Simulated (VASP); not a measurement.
A run of VASP 6.6.1 is set up as follows.

File INCAR:

```
SYSTEM = Rb
  ALGO = Normal
  EDIFF = 1E-6
  ENCUT = 500
  GGA = CA
  GGA_COMPAT = .FALSE.
  ISIF = 2
  ISMEAR = 1
  ISPIN = 2
  LASPH = .TRUE.
  LCHARG = .FALSE.
  LORBIT = 11
  LREAL = .FALSE.
  LWAVE = .FALSE.
  MAGMOM = -0.01 -0.01
  NBANDS = 20
  NELM = 200
  PREC = Accurate
  SIGMA = 0.001
```

KPOINTS

```
k-points
0
G
  7 7 7
  0 0 0
```

POSCAR

```
Rb
1.0
    0.0000000000      4.6518463431      4.6518463431
    4.6518463431      0.0000000000      4.6518463431
    4.6518463431      4.6518463431      0.0000000000
Rb
2
Direct
   -0.1250000000     -0.1250000000     -0.1250000000
    0.1250000000      0.1250000000      0.1250000000
```

Potentials or basis: VASP PAW LDA potentials, release 64 (Rb_sv).

The run is started by

```bash
$ cat potpaw_LDA.64/Rb_sv/POTCAR > POTCAR
$ mpirun -np 1 vasp_std > vasp.out
```

Task: Predict the pressure.

Result: 0.3 GPa.

Task: What does it give for the net moment?

Result: -0.07 μB per cell.

Time and hardware: the LDA single point behind this (2 atoms in its input) needed 3 min (wall time) on one MPI rank of Intel Xeon (Emerald Rapids). The host was shared with other jobs, which can slow a run.
